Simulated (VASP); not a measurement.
Wanted: the native input for a VASP 6.6.1 run.

```
Task                   : single point
Functional             : revPBE
Potentials or basis    : VASP PAW PBE potentials, release 64 (Mn_pv)
Cutoff                 : 520 eV
k mesh                 : 10 × 10 × 14
Occupations            : fermi-dirac, width 0.1 eV
Spin                   : no spin polarisation
Dipole correction      : no
Further INCAR settings : ALGO = Normal; EDIFF = 1e-06; NBANDS = 26
```

The structure of Mn lies in POSCAR:

```
Mn
1.0
    3.8730068437      0.0000000000      0.0000000000
   -1.9365034218      3.3541223157      0.0000000000
    0.0000000000      0.0000000000      2.4281059740
Mn
3
Direct
    0.0000000000      0.0000000000      0.0000000000
    0.3333333333      0.6666666667      0.5000000000
    0.6666666667      0.3333333333      0.5000000000
```

This cell differs from its parent crystal: volume scaled by 0.96.

The input as run:

INCAR

```
ALGO = Normal
EDIFF = 1E-6
ENCUT = 520
GGA = RE
ISIF = 2
ISMEAR = -1
LASPH = True
LCHARG = False
LREAL = False
LWAVE = False
NBANDS = 26
NELM = 80
PREC = Accurate
SIGMA = 0.1
```

KPOINTS

```
k-points
0
Gamma
  10 10 14
```

Potentials or basis: VASP PAW PBE potentials, release 64 (Mn_pv).

Launch:

```console
$ cat potpaw_PBE.64/Mn_pv/POTCAR > POTCAR
$ mpirun -np 1 vasp_std > vasp.out
```

Results of the run:

```yaml
Pressure: 11.8 GPa
```

Caveat: the PAW data sets were made with another functional, which shifts forces and pressure a little; the run has no spin polarisation.

Run time: 40 s on 1 thread of Intel(R) Xeon(R) 6975P-C (Granite Rapids) (shared host), peak memory 0.19 GiB.
